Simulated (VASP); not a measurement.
# HfB (Fm-3m) in VASP: notebook

Aim: see how the results for HfB move with the level of theory and the settings. Levels: PBEsol, PBE. Tasks: density of states, vibrations by perturbation theory, elastic constants.

All numbers are computed with VASP 6.6.1; they aren't measurements. Logs are shortened: lines on timing, memory, paths and dates and some standing lists are left out, and cuts for length are marked.

## Step 1: The cell of the first run

The structure is cubic, space group Fm-3m (No. 225). Conventional cell: a = 4.620 Å, b = 4.620 Å, c = 4.620 Å, α = 90.00°, β = 90.00°, γ = 90.00°. Within 3.1 Å of Hf (site symmetry m-3m) lie 6 B at 2.31 Å. B (site symmetry m-3m) has 6 Hf at 2.31 Å within 3.1 Å.

## Step 2: Density of states, PBEsol

POSCAR reads:

```
HfB
1.0
    0.0000000000      2.3100000000      2.3100000000
    2.3100000000      0.0000000000      2.3100000000
    2.3100000000      2.3100000000      0.0000000000
Hf B
1 1
Direct
    0.5000000000      0.5000000000      0.5000000000
    0.0000000000      0.0000000000      0.0000000000
```

INCAR.step1 reads:

```
SYSTEM = HfB
PREC = Accurate
ENCUT = 520
EDIFF = 1E-6
ISMEAR = -1
SIGMA = 0.05
LREAL = .False.
LASPH = .True.
NELM = 60
ALGO = Normal
ISIF = 2
LWAVE = .False.
LCHARG = .True.
LMAXMIX = 4
GGA = PS
NBANDS = 14
```

KPOINTS.step1 reads:

```
regular mesh
0
Gamma
  10 10 10
  0 0 0
```

INCAR.step2 reads:

```
SYSTEM = HfB
PREC = Accurate
ENCUT = 520
EDIFF = 1E-6
ISMEAR = -5
SIGMA = 0.05
LREAL = .False.
LASPH = .True.
NELM = 60
ALGO = Normal
ISIF = 2
LWAVE = .False.
LCHARG = .False.
LMAXMIX = 4
GGA = PS
LORBIT = 11
NBANDS = 14
NEDOS = 1001
ICHARG = 11
```

KPOINTS.step2 reads:

```
regular mesh
0
Gamma
  15 15 15
  0 0 0
```

Potentials or basis: VASP PAW PBE potentials, release 64 (Hf_pv, B).

Launch:

```
$ cat potpaw_PBE.64/Hf_pv/POTCAR potpaw_PBE.64/B/POTCAR > POTCAR
$ cp INCAR.step1 INCAR
$ cp KPOINTS.step1 KPOINTS
$ mpirun -np 1 vasp_std > vasp.out
$ cp INCAR.step2 INCAR
$ cp KPOINTS.step2 KPOINTS
$ mpirun -np 1 vasp_std > vasp.out
```

OUTCAR:

```text
SYSTEM = HfB
   PREC = Accurate
   ENCUT = 520
   EDIFF = 1E-6
   ISMEAR = -5
   LREAL = .False.
   LASPH = .True.
   NELM = 60
   ISIF = 2
   GGA = PS
   LORBIT = 11
   ICHARG = 11

 ion  position               nearest neighbor table
   1  0.500  0.500  0.500-   2 2.31   2 2.31   2 2.31   2 2.31   2 2.31   2 2.31
   2  0.000  0.000  0.000-   1 2.31   1 2.31   1 2.31   1 2.31   1 2.31   1 2.31

  LATTYP: Found a face centered cubic cell.
 ALAT       =     4.6200000000

  Lattice vectors:

 A1 = (   0.0000000000,   2.3100000000,   2.3100000000)
 A2 = (   2.3100000000,   0.0000000000,   2.3100000000)
 A3 = (   2.3100000000,   2.3100000000,   0.0000000000)

Analysis of symmetry for initial positions (statically):
=====================================================================
 Subroutine PRICEL returns:
 Original cell was already a primitive cell.

 Routine SETGRP: Setting up the symmetry group for a
 face centered cubic supercell.

 Subroutine GETGRP returns: Found 48 space group operations
 (whereof 48 operations were pure point group operations)
 out of a pool of 48 trial point group operations.

The static configuration has the point symmetry O_h .

Analysis of symmetry for dynamics (positions and initial velocities):
=====================================================================
 Subroutine PRICEL returns:
 Original cell was already a primitive cell.

 Routine SETGRP: Setting up the symmetry group for a
 face centered cubic supercell.

 Subroutine GETGRP returns: Found 48 space group operations
 (whereof 48 operations were pure point group operations)
 out of a pool of 48 trial point group operations.

The dynamic configuration has the point symmetry O_h .

 Subroutine INISYM returns: Found 48 space group operations
 (whereof 48 operations are pure point group operations),
 and found     1 'primitive' translations

----------------------------------------------------------------------------------------

                                     Primitive cell

  volume of cell :      24.6528

  direct lattice vectors                    reciprocal lattice vectors
     0.000000000  2.310000000  2.310000000    -0.216450216  0.216450216  0.216450216
     2.310000000  0.000000000  2.310000000     0.216450216 -0.216450216  0.216450216
     2.310000000  2.310000000  0.000000000     0.216450216  0.216450216 -0.216450216

  length of vectors
     3.266833329  3.266833329  3.266833329     0.374902772  0.374902772  0.374902772

  position of ions in fractional coordinates (direct lattice)
     0.500000000  0.500000000  0.500000000
     0.000000000  0.000000000  0.000000000

  ion indices of the primitive-cell ions
   primitive index   ion index
                 1           1
                 2           2

----------------------------------------------------------------------------------------

 KPOINTS: regular mesh

Automatic generation of k-mesh.
 Grid dimensions read from file:
 generate k-points for:   15   15   15

 Generating k-lattice:

  Cartesian coordinates                     Fractional coordinates (reciprocal lattice)
    -0.014430014  0.014430014  0.014430014     0.066666667  0.000000000  0.000000000
     0.014430014 -0.014430014  0.014430014     0.000000000  0.066666667  0.000000000
     0.014430014  0.014430014 -0.014430014     0.000000000  0.000000000  0.066666667

  Length of vectors
     0.024993518  0.024993518  0.024993518

  Shift w.r.t. Gamma in fractional coordinates (k-lattice)
     0.000000000  0.000000000  0.000000000

 TETIRR: Found    484 inequivalent tetrahedra from    20250

 Subroutine IBZKPT returns following result:
 ===========================================

 Found    120 irreducible k-points:

 Following reciprocal coordinates:
            Coordinates               Weight
  0.000000  0.000000  0.000000      1.000000
  0.066667  0.000000  0.000000      8.000000
  0.133333  0.000000  0.000000      8.000000
  0.200000  0.000000  0.000000      8.000000
  0.266667  0.000000  0.000000      8.000000
  0.333333  0.000000  0.000000      8.000000
[... 16 lines left out ...]
  0.133333  0.133333  0.000000      6.000000
  0.200000  0.133333  0.000000     24.000000
 [... further k-points ...]
   k-points           NKPTS =    120   k-points in BZ     NKDIM =    120   number of bands    NBANDS=     14
   number of dos      NEDOS =   1001   number of ions     NIONS =      2
   total plane-waves  NPLWV =  13824
   dimension x,y,z NGX =    24 NGY =   24 NGZ =   24
   dimension x,y,z NGXF=    48 NGYF=   48 NGZF=   48
   ions per type =               1   1
   NGX,Y,Z   is equivalent  to a cutoff of  12.21, 12.21, 12.21 a.u.
   NGXF,Y,Z  is equivalent  to a cutoff of  24.43, 24.43, 24.43 a.u.
 SYSTEM =  HfB
   PREC   = accura    normal or accurate (medium, high low for compatibility)
   ISTART =      0    job   : 0-new  1-cont  2-samecut
   ICHARG =     11    charge: 1-file 2-atom 10-const
   ISPIN  =      1    spin polarized calculation?
   LNONCOLLINEAR =      F non collinear calculations
   LSORBIT =      F    spin-orbit coupling
   LASPH  =      T    aspherical Exc in radial PAW
   ENCUT  =  520.0 eV  38.22 Ry    6.18 a.u.   6.07  6.07  6.07*2*pi/ulx,y,z
   NELM   =     60;   NELMIN=  2; NELMDL=  0     # of ELM steps
   EDIFF  = 0.1E-05   stopping-criterion for ELM
   LREAL  =      F    real-space projection
   EDIFFG = 0.1E-04   stopping-criterion for IOM
   NSW    =      0    number of steps for IOM
   IBRION =     -1    ionic relax: 0-MD 1-quasi-New 2-CG
   NFREE  =      0    steps in history (QN), initial steepest desc. (CG)
   ISIF   =      2    stress and relaxation
   ISYM   =      2    0-nonsym 1-usesym 2-fastsym
   POTIM  = 0.5000    time-step for ionic-motion
   TEBEG  =    0.0;   TEEND  =   0.0 temperature during run
   PSTRESS=    0.0 pullay stress
   NELECT =      13.0000    total number of electrons
   NUPDOWN=      -1.0000    fix difference up-down
   EMIN   =  10.00;   EMAX   =-10.00  energy-range for DOS
   EFERMI =   0.00;   METHOD = LEGACY
   ISMEAR =    -5;   SIGMA  =   0.05  broadening in eV -4-tet -1-fermi 0-gaus
   EFERMI_NEDOS =   21; number of points for ismear=-14 and -15
   IALGO  =     38    algorithm
   IMIX   =      4    mixing-type and parameters
     AMIX     =   0.40;   BMIX     =  1.00
     AMIX_MAG =   1.60;   BMIX_MAG =  1.00
  volume/ion in A,a.u.               =      12.33        83.18
  Fermi-wavevector in a.u.,A,eV,Ry     =   1.322617  2.499383 23.800871  1.749315
  Thomas-Fermi vector in A             =   2.452285
   LORBIT       =     11    0 simple, 1 ext, 2 COOP (PROOUT), +10 PAW based schemes
   GGA     = PS    functional components
   LHFCALC =     F    Hartree Fock is set to
   AEXX    =    0.0000 exact exchange contribution
   IVDW    =     0    specifies the selected vdW correction
   LEPSILON=     F    determine dielectric tensor
   LRPA    =     F    only Hartree local field effects (RPA)
 non-spin polarized calculation
 Fermi weights with tetrahedron method with Bloechl corrections
  energy-cutoff  :      520.00
  volume of cell :       24.65
 maximum number of plane-waves:       680

 number of electron      13.0000002 magnetization

 Free energy of the ion-electron system (eV)
  ---------------------------------------------------
  ext. energy  EPLUGINS =         0.00000000
  ---------------------------------------------------
  free energy    TOTEN  =       -18.20728710 eV

  energy without entropy =      -18.20728710  energy(sigma->0) =      -18.20728710

 E-fermi :   4.9909     XC(G=0): -12.4034

 val. band max:        4.9983770943   @ k =   0.2667   0.2667   0.0000
 cond. band min:       4.9897980236   @ k =  -0.1333   0.2000   0.0667
 fundamental gap:     -0.0085790708
 Fermi energy:         4.9908989276

 k-point     1 :       0.0000    0.0000    0.0000
  band No.  band energies     occupation
      1     -23.2492      2.00000
      2     -23.2492      2.00000
      3     -23.2492      2.00000
      4      -4.5695      2.00000
      5       7.1509      0.00000
      6       7.1509      0.00000
      7       7.1509      0.00000
      8       8.9878      0.00000
      9       8.9878      0.00000
     10       8.9878      0.00000
     11       9.1956      0.00000
     12       9.1956      0.00000
     13      16.6531      0.00000
     14      18.0353      0.00000

 k-point     2 :       0.0667    0.0000    0.0000
  band No.  band energies     occupation
      1     -23.2835      2.00000
      2     -23.2527      2.00000
      3     -23.2527      2.00000
      4      -4.4394      2.00000
      5       6.6950      0.00000
      6       7.0689      0.00000
      7       7.0689      0.00000
      8       8.0617      0.00000
      9       8.0617      0.00000
     10       9.2352      0.00000
     11      10.4636      0.00000
     12      10.4636      0.00000
     13      16.9874      0.00000
     14      18.1819      0.00000

 k-point     3 :       0.1333    0.0000    0.0000
  band No.  band energies     occupation
      1     -23.3791      2.00000
      2     -23.2624      2.00000
      3     -23.2624      2.00000
      4      -4.0614      2.00000
      5       5.7715     -0.13960
      6       6.3944      0.00000
      7       6.3944      0.00000
      8       7.9851      0.00000
      9       7.9851      0.00000
     10       9.6075      0.00000
     11      11.9831      0.00000
     12      11.9831      0.00000
     13      17.9124      0.00000
     14      18.5478      0.00000
[... 324 lines left out ...]
 k-point    23 :       0.1333    0.1333    0.0000
  band No.  band energies     occupation
      1     -23.3698      2.00000
      2     -23.2932      2.00000
      3     -23.2932      2.00000
      4      -3.9027      2.00000
      5       5.3388      0.33269
      6       6.3555      0.00000
      7       6.6565      0.00000
      8       6.6565      0.00000
      9       9.4768      0.00000
     10      10.3938      0.00000
     11      10.3938      0.00000
     12      13.1485      0.00000
     13      18.2900      0.00000
     14      18.8859      0.00000

 k-point    24 :       0.2000    0.1333    0.0000
  band No.  band energies     occupation
      1     -23.4594      2.00000
      2     -23.3147      2.00000
      3     -23.3066      2.00000
      4      -3.4805      2.00000
      5       4.5282      1.92982
      6       5.6519     -0.02991
      7       6.3580      0.00000
      8       6.9624      0.00000
      9       9.4911      0.00000
     10      10.8557      0.00000
     11      11.4673      0.00000
     12      14.2296      0.00000
     13      19.2217      0.00000
     14      19.3667      0.00000

 [... further k-points ...]
[... 5 lines left out ...]
  --------------------------------------------------------------------------------------
  -------------------------------------------------------------------------------------
  Total        3.7631920      3.7631920      3.7631920      0.0000000     -0.0000000      0.0000000
  in kB      244.5687807    244.5687807    244.5687807      0.0000000     -0.0000000      0.0000000
  external PRESSURE =     244.5687807 kB  Pullay stress =       0.0000000 kB

 VOLUME and BASIS-vectors are now :
 -----------------------------------------------------------------------------
  energy-cutoff  :      520.00
  volume of cell :       24.65
      direct lattice vectors                 reciprocal lattice vectors
     0.000000000  2.310000000  2.310000000    -0.216450216  0.216450216  0.216450216
     2.310000000  0.000000000  2.310000000     0.216450216 -0.216450216  0.216450216
     2.310000000  2.310000000  0.000000000     0.216450216  0.216450216 -0.216450216

 POSITION                                       TOTAL-FORCE (eV/Angst)
 -----------------------------------------------------------------------------------
      2.31000      2.31000      2.31000        -0.000000     -0.000000     -0.000000
      0.00000      0.00000      0.00000         0.000000      0.000000      0.000000
 -----------------------------------------------------------------------------------
    total drift:                               -0.000000     -0.000000      0.000000

  FREE ENERGIE OF THE ION-ELECTRON SYSTEM (eV)
  ---------------------------------------------------
  free  energy   TOTEN  =       -18.2072871040 eV

  energy  without entropy=      -18.2072871040  energy(sigma->0) =      -18.20728710

 total charge

# of ion       s       p       d       tot
------------------------------------------
    1        0.357   6.674   1.884   8.915
    2        0.792   1.141   0.000   1.934
--------------------------------------------------
tot          1.149   7.815   1.884  10.848
```

It took 15 s on 1 thread of Intel Xeon Platinum 8488C (Sapphire Rapids), shared host; peak memory 0.17 GiB.

Results:

```
Valence electrons inside the program's atomic spheres : Hf 8.91; B 1.93
```

Caveat: the PAW data sets were made with another functional, which shifts forces and pressure a little; spin-orbit coupling is left out, which moves the levels of the heavy elements; tetrahedron occupations give inexact forces and stress in metals.

## Step 3: Vibrations by perturbation theory, PBEsol

INCAR reads:

```
SYSTEM = HfB
  ALGO = Normal
  EDIFF = 1E-8
  ENCUT = 520
  GGA = PS
  IBRION = 8
  ISIF = 2
  ISMEAR = -1
  LASPH = .True.
  LCHARG = .True.
  LREAL = .False.
  LWAVE = .False.
  NELM = 100
  NSW = 1
  PREC = Accurate
  SIGMA = 0.05
```

KPOINTS reads:

```
k-points
0
Gamma
  10 10 10
  0 0 0
```

POSCAR is that of step 2.

Potentials or basis: VASP PAW PBE potentials, release 64 (Hf_pv, B).

Launch:

```
$ cat potpaw_PBE.64/Hf_pv/POTCAR potpaw_PBE.64/B/POTCAR > POTCAR
$ mpirun -np 1 vasp_std > vasp.out
```

OUTCAR:

```text
SYSTEM = HfB
   EDIFF = 1E-8
   ENCUT = 520
   GGA = PS
   IBRION = 8
   ISIF = 2
   ISMEAR = -1
   LASPH = .True.
   LREAL = .False.
   NELM = 100
   NSW = 1
   PREC = Accurate

 ion  position               nearest neighbor table
   1  0.500  0.500  0.500-   2 2.31   2 2.31   2 2.31   2 2.31   2 2.31   2 2.31
   2  0.000  0.000  0.000-   1 2.31   1 2.31   1 2.31   1 2.31   1 2.31   1 2.31

  LATTYP: Found a face centered cubic cell.
 ALAT       =     4.6200000000

  Lattice vectors:

 A1 = (   0.0000000000,   2.3100000000,   2.3100000000)
 A2 = (   2.3100000000,   0.0000000000,   2.3100000000)
 A3 = (   2.3100000000,   2.3100000000,   0.0000000000)

Analysis of symmetry for initial positions (statically):
=====================================================================
 Subroutine PRICEL returns:
[... 542 lines left out ...]
------------------------ aborting loop because EDIFF is reached ----------------------------------------

 INTERNAL STRAIN TENSOR  FOR ION    2  DIRECTION 1   (eV/Angst):
 -----------------------------------------------------------------------------
     0.02350  0.00000 -0.00000
    -0.00000 -0.01622  0.00000
    -0.00000  0.00000 -0.01622

 INTERNAL STRAIN TENSOR FOR ION    2 for displacements in x,y,z  (eV/Angst):
          X           Y           Z          XY          YZ          ZX
  --------------------------------------------------------------------------------
  x     0.00000     0.00000     0.00000     0.00000     0.00000     0.00000
  y     0.00000     0.00000     0.00000     0.00000     0.00000     0.00000
  z     0.00000     0.00000     0.00000     0.00000     0.00000     0.00000

 SECOND DERIVATIVES (NOT SYMMETRIZED)
 ------------------------------------
               1X          1Y          1Z          2X          2Y          2Z
  1X   -10.768355    0.000000    0.000000   10.768355    0.000000    0.000000
  1Y     0.000000  -10.768355    0.000000    0.000000   10.768355    0.000000
  1Z     0.000000    0.000000  -10.768355    0.000000    0.000000   10.768355
  2X    10.761978    0.000000    0.000000  -10.761978    0.000000    0.000000
  2Y     0.000000   10.761978    0.000000    0.000000  -10.761978    0.000000
  2Z     0.000000    0.000000   10.761978    0.000000    0.000000  -10.761978

 Eigenvectors and eigenvalues of the dynamical matrix
 ----------------------------------------------------

   1 f  =   16.063519 THz   100.930069 2PiTHz  535.821331 cm-1    66.433348 meV
             X         Y         Z           dx          dy          dz
      2.310000  2.310000  2.310000     0.000000    0.239044    0.000000
      0.000000  0.000000  0.000000     0.000000   -0.971009    0.000000
[... 21 lines left out ...]
   6 f/i=    0.001104 THz     0.006939 2PiTHz    0.036837 cm-1     0.004567 meV
             X         Y         Z           dx          dy          dz
      2.310000  2.310000  2.310000     0.000000   -0.971009    0.000000
      0.000000  0.000000  0.000000     0.000000   -0.239044    0.000000

--------------------------------------------------------------------------------------------------------

 ELASTIC MODULI CONTR FROM IONIC RELAXATION (kBar)
 Direction    XX          YY          ZZ          XY          YZ          ZX
 --------------------------------------------------------------------------------
 XX           0.0000      0.0000      0.0000      0.0000      0.0000      0.0000
 YY           0.0000      0.0000      0.0000      0.0000      0.0000      0.0000
 ZZ           0.0000      0.0000      0.0000      0.0000      0.0000      0.0000
 XY           0.0000      0.0000      0.0000      0.0000      0.0000      0.0000
 YZ           0.0000      0.0000      0.0000      0.0000      0.0000      0.0000
 ZX           0.0000      0.0000      0.0000      0.0000      0.0000      0.0000
 --------------------------------------------------------------------------------
```

It took 62 s on 1 thread of Intel Xeon Platinum 8488C (Sapphire Rapids), shared host; peak memory 0.21 GiB.

What came out:

| Property | Result |
| --- | --- |
| Highest phonon frequency at Γ, LO-TO splitting left out | 536 cm⁻¹ |

Phonon frequencies in cm⁻¹ (negative: imaginary):
| q point | frequencies |
| --- | --- |
| (0.000, 0.000, 0.000) | 0 0 0 536 536 536 |

Caveat: the cell wasn't relaxed at this level first, which shifts response properties; the PAW data sets were made with another functional, which shifts forces and pressure a little; spin-orbit coupling is left out, which moves the levels of the heavy elements.

## Step 4: Elastic constants, PBEsol

INCAR reads:

```
SYSTEM = HfB
PREC = Accurate
ENCUT = 600
EDIFF = 1E-8
ISMEAR = -1
SIGMA = 0.05
LREAL = .False.
LASPH = .True.
NELM = 80
ALGO = Normal
ISIF = 3
LWAVE = .False.
LCHARG = .False.
GGA = PS
IBRION = 6
NFREE = 2
POTIM = 0.015
NSW = 1
```

KPOINTS reads:

```
Automatic mesh
0
Gamma
  8 8 8
  0 0 0
```

POSCAR is that of step 3.

Launch:

```
$ cat potpaw_PBE.64/Hf_pv/POTCAR potpaw_PBE.64/B/POTCAR > POTCAR
$ mpirun -np 1 vasp_std > vasp.out
```

Wall time 4 min (1 thread of Intel Xeon Platinum 8488C (Sapphire Rapids), shared host); peak memory 0.24 GiB.

The run converged. Its results:

* Elastic constants C11, C12, C44: 617, 102, 32 GPa
* Voigt bulk modulus: 273 GPa
* Highest phonon frequency at Γ, LO-TO splitting left out: 534 cm⁻¹

Phonon frequencies in cm⁻¹ (negative: imaginary):
```tsv
q point	frequencies
(0.000, 0.000, 0.000)	0 0 0 534 534 534
```

Elastic tensor in Voigt notation (GPa, in the Cartesian axes of the cell as first typed):
```
617 102 102   0   0   0
102 617 102   0   0   0
102 102 617   0   0   0
  0   0   0  32   0   0
  0   0   0   0  32   0
  0   0   0   0   0  32
```

Clamped-ion elastic tensor (GPa):
```
617 102 102   0   0   0
102 617 102   0   0   0
102 102 617   0   0   0
  0   0   0  32   0   0
  0   0   0   0  32   0
  0   0   0   0   0  32
```

Note on the elastic constants: the cell is under a pressure of 24.6 GPa, the mean of the first three numbers on the first "in kB" line of OUTCAR. That line isn't among those quoted here. With IBRION = 6, VASP's tables follow a convention in which the nine constants of the upper-left block (C11, C12, …, C33) lack the cell's pressure, while stability, moduli and sound speeds follow from the slopes of stress against strain, which include it. So 24.6 GPa was added to those nine, and the others, such as C44, are unchanged. That makes C11 617 GPa in place of 592, and the Voigt bulk modulus 273 GPa in place of 249.

Caveat: the cell is under stress, which shifts elastic constants; the PAW data sets were made with another functional, which shifts forces and pressure a little; spin-orbit coupling is left out, which moves the levels of the heavy elements.

(Part 1 of 2 ends here.)
